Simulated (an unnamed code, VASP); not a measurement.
**One calculation of Al2O3, two programs**

```xyz
5
Lattice="2.7761 0.0000 0.0000 -1.3880 2.4042 0.0000 0.0000 0.0000 7.5746" Properties=species:S:1:pos:R:3 pbc="T T T"
Al    0.0000    0.0000    2.1054
Al    0.0000    0.0000    5.4693
O     0.0000    1.6028    1.5108
O     1.3880    0.8014    6.0638
O     0.0000    0.0000    3.7873
```

Change from the starting cell: strain -0.080 along x and y, +0.000 along z, atoms carried along.

Alike in both runs: task single point; functional LDA; k mesh 12 × 12 × 4; occupations gaussian, width 0.05 eV; no spin polarisation.

|  | VASP | unnamed code |
| --- | --- | --- |
| version | VASP 6.6.1 | unnamed code |
| potentials or method | VASP PAW LDA potentials, release 64 (Al, O_h) | scalar-relativistic, plane waves, PAW |
| plane-wave cutoff (eV) | 1340 | 420 |
| valence electrons in the cell | 24 | 24 |

VASP gave:

* gap on the k mesh at the Fermi level (eV): 2.43
* least direct gap on the mesh (eV): 2.43
* pressure (GPa): 26.3
* traceless stress, the component that is largest in VASP (GPa): -29.35
* rms of the force components (eV/Å): 0.997

Problem. Which values does the unnamed code return?

Solution. gap on the k mesh at the Fermi level (eV): 2.42; least direct gap on the mesh (eV): 2.42; pressure (GPa): 24.9; traceless stress, the component that is largest in VASP (GPa): -29.66; rms of the force components (eV/Å): 0.987.

LDA's correlation is that of Perdew and Zunger in VASP and of Perdew and Wang (1992) in the unnamed code. Atom by atom the forces differ by 0.044 eV/Å (rms over components).

Run times:

- unnamed code: 6.8 s of wall time on 1 thread of an Intel Xeon at 2.5 GHz (Skylake/Cascade Lake), started by `dft run input.yaml --threads 1 --pin off --max-ram 2560MiB --backend cpu --events-out ev --progress --plain --runs-dir out`.

Each time is that of a single run on a shared host, so it is rough. A run may also have computed things that aren't shown. The unnamed code was a development build. These times show the scale of the cost.
